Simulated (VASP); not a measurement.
Wanted: the native input for a VASP 6.6.1 run.

```
Task                   : single point
Functional             : PBE
Potentials or basis    : VASP PAW PBE potentials, release 64 (Al, C)
Cutoff                 : 520 eV
k mesh                 : 9 × 7 × 1
Occupations            : gaussian, width 0.1 eV
Spin                   : no spin polarisation
Dipole correction      : yes
Further INCAR settings : ALGO = Normal; EDIFF = 1e-06; NBANDS = 16; NELMDL = -8
```

The structure of Al4C lies in POSCAR:

```
Al4C
1.0
    2.8567582919      0.0000000000      0.0000000000
    0.0000000000      4.0400663209      0.0000000000
    0.0000000000      0.0000000000     19.7432786534
Al C
4 1
Direct
    0.5000000000      0.5000000000      0.2026005949
    0.0000000000      0.0000000000      0.2749482111
    0.5000000000      0.5000000000      0.3495466412
    0.0000000000      0.0000000000      0.4175232897
    0.0000000000      0.1000000000      0.5159157406
```

One way to write it, as run:

INCAR

```
PREC     = Accurate       # precision mode
ENCUT    = 520            # plane-wave cutoff, eV
EDIFF    = 1E-6           # SCF threshold, eV
ISMEAR   = 0              # smearing method
SIGMA    = 0.1            # smearing width, eV
LREAL    = False          # projectors in reciprocal space
LASPH    = True           # aspherical terms in the spheres
NELM     = 120            # most SCF steps
ALGO     = Normal         # electronic algorithm
ISIF     = 2              # what is computed and relaxed
LWAVE    = False          # write WAVECAR
LCHARG   = True           # write CHGCAR
LDIPOL   = True         
IDIPOL   = 3            
DIPOL    = 0.5 0.5 0.352
GGA      = PE             # functional
LELF     = True           # ELF
LVHAR    = True         
LVACPOTAV= True         
NBANDS   = 16             # bands
GGA_COMPAT= False        
NELMDL   = -8
```

KPOINTS

```
regular mesh
0
Gamma
  9 7 1
```

Potentials or basis: VASP PAW PBE potentials, release 64 (Al, C).

The run is started by

```bash
$ cat potpaw_PBE.64/Al/POTCAR potpaw_PBE.64/C/POTCAR > POTCAR
$ mpirun -np 1 vasp_std > vasp.out
```

It gave:

| Item | Value |
| --- | --- |
| Largest force | 0.363 eV/Å |
| Band gap on the k mesh | zero (bands 8 and 9 overlap by 0.78 eV) |

Run time: 4.2 min on 1 thread of Intel Xeon 8259CL, with other jobs on the host, peak memory 0.35 GiB.
